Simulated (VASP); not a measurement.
**BaZr2O5: single point with PBE**

Crystal: BaZr2O5.

```xyz
8
Lattice="4.0717 0.0000 0.0000 0.0000 4.0717 0.0000 0.0000 0.0000 5.8352" Properties=species:S:1:pos:R:3 pbc="T T T"
Ba    2.0358    2.0358    2.9176
Zr    2.0358    2.0358    0.0000
Zr    0.0000    0.0000    2.9176
O     2.0358    0.0000    1.5464
O     0.0000    2.0358    1.5464
O     2.0358    0.0000    4.2888
O     0.0000    2.0358    4.2888
O     0.0000    0.0000    0.0000
```

The cell was generated, and may not be a known phase.

```yaml
Program: VASP 6.6.1
Task: single point
Functional: PBE
Potentials_or_basis: VASP PAW PBE potentials, release 64 (Ba_sv, Zr_sv, O)
Cutoff: 600 eV
k_mesh: 3 × 3 × 2
Occupations: gaussian, width 0.15 eV
Spin: no spin polarisation
```

```
Pressure               : 3.6 GPa
Largest force          : 0.315 eV/Å
Band gap on the k mesh : zero (bands 32 and 33 overlap by 0.57 eV)
```

Forces in eV/Å, atoms in the order of the input:
```
Ba   0.000  0.000  0.000
Zr   0.000  0.000  0.000
Zr   0.000  0.000  0.000
O    0.000  0.000 -0.315
O    0.000  0.000 -0.315
O    0.000  0.000  0.315
O    0.000  0.000  0.315
O    0.000  0.000  0.000
```

Stress tensor (GPa, compression positive):
```
3.55 0.00 0.00
0.00 3.55 0.00
0.00 0.00 3.63
```

Levels at points of the mesh, in eV from the Fermi level:
```csv
k point,band 30,band 31,band 32,band 33,band 34,band 35
"(0.00, 0.00, 0.00)",-1.39,-0.59,-0.32,-0.15,-0.15,1.75
"(0.00, 0.00, 0.50)",-1.36,-1.05,-0.56,-0.56,1.73,1.78
```

Wall time 51 s on 1 thread of Intel Xeon 8481C (shared host), peak memory 0.25 GiB.

Caveat: the k points lie up to 0.54 Å⁻¹ apart, too coarse for converged energies and pressures of a metal; spin-orbit coupling is left out, which moves the levels of the heavy elements.
